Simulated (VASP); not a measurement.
LiF, 2 atoms in the cell. It takes space group Fm-3m (No. 225, cubic). The conventional cell has a = 4.036 Å, b = 4.036 Å, c = 4.036 Å, α = 90.00°, β = 90.00°, γ = 90.00°. Li (site symmetry m-3m) has 6 F at 2.02 Å within 2.7 Å. F (site symmetry m-3m) has 6 Li at 2.02 Å within 2.7 Å. 

```yaml
Program: VASP 6.6.1
Task: single point
Functional: PBE
Dispersion: D4
Potentials_or_basis: VASP PAW PBE potentials, release 64 (Li_sv, F)
Cutoff: 750 eV
k_mesh: 10 × 10 × 10
Occupations: gaussian, width 0.05 eV
Spin: no spin polarisation
Dipole_correction: no
Further_INCAR_settings: ALGO = Normal; EDIFF = 1e-06; NBANDS = 12
```

Potentials or basis: VASP PAW PBE potentials, release 64 (Li_sv, F).

The run is started by

```bash
$ cat potpaw_PBE.64/Li_sv/POTCAR potpaw_PBE.64/F/POTCAR > POTCAR
$ mpirun -np 1 vasp_std > vasp.out
```

Hardware: 1 thread of Intel(R) Xeon(R) Platinum 8375C CPU @ 2.90GHz (Ice Lake) (shared host).

Q: Estimate the wall time of this run.

A: It took 17 s on 1 thread of Intel(R) Xeon(R) Platinum 8375C CPU @ 2.90GHz (Ice Lake) (shared host), peak memory 0.15 GiB. Counts: scf iterations 12, k points 47.
